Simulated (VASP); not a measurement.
A run of VASP 6.6.1 is set up as follows.

Contents of INCAR:

```
SYSTEM = InSb
ALGO     = Normal         ! electronic algorithm
DIPOL    = 0.5 0.5 0.500
EDIFF    = 1E-6           ! SCF threshold, eV
ENCUT    = 400            ! plane-wave cutoff, eV
GGA      = CA             ! functional
GGA_COMPAT= .False.      
IDIPOL   = 3            
ISIF     = 2              ! what is computed and relaxed
ISMEAR   = 0              ! smearing method
LASPH    = .True.         ! aspherical terms in the spheres
LCHARG   = .False.        ! write CHGCAR
LDIPOL   = .True.       
LREAL    = .False.        ! projectors in reciprocal space
LWAVE    = .False.        ! write WAVECAR
NBANDS   = 96             ! bands
NELM     = 120            ! most SCF steps
NELMDL   = -8           
PREC     = Accurate       ! precision mode
SIGMA    = 0.03           ! smearing width, eV
```

The input KPOINTS:

```
k-points
0
Gamma
  6 4 1
  0 0 0
```

POSCAR

```
InSb
1.0
    4.5608936662      0.0000000000      0.0000000000
    0.0000000000      6.4500776530      0.0000000000
    0.0000000000      0.0000000000     32.2435458224
In Sb
9 9
Direct
    0.0000000000      0.0639434327      0.2344011924
    0.5000000000      0.4821579365      0.2846964477
    0.0000000000     -0.0103822181      0.3595018496
    0.5000000000      0.4883647560      0.4287340879
    0.0000000000     -0.0092722364      0.4999998351
    0.5000000000      0.4883635709      0.5712665741
    0.0000000000      0.9896160751      0.6404975534
    0.5000000000      0.4821530542      0.7153046191
    0.0000000000      0.0639344483      0.7655982544
    0.5000000000      0.2723568605      0.2083922129
    0.0000000000      0.7336709884      0.2891346987
    0.5000000000      0.2410550251      0.3574977815
    0.0000000000      0.7382788853      0.4297580514
    0.5000000000      0.2404181912      0.5000002359
    0.0000000000      0.7382775582      0.5702415005
    0.5000000000      0.2410528765      0.6425027200
    0.0000000000      0.7336647416      0.7108643082
    0.5000000000      0.2723460538      0.7916080770
```

Potentials or basis: VASP PAW LDA potentials, release 64 (In_d, Sb).

Launch:

```sh
$ cat potpaw_LDA.64/In_d/POTCAR potpaw_LDA.64/Sb/POTCAR > POTCAR
$ mpirun -np 1 vasp_std > vasp.out
```

(1) What does it give for the largest force?

(2) Estimate the band gap on the k mesh.

## Answers

(1) 0.042 eV/Å.

(2) 0.32 eV.

Caveat: spin-orbit coupling is left out, which moves the levels of the heavy elements.

Cost: the LDA single point behind this (18 atoms in its input) took 52 min of wall time on one MPI rank of Intel Xeon 8259CL. The host was shared, so the time is rough.
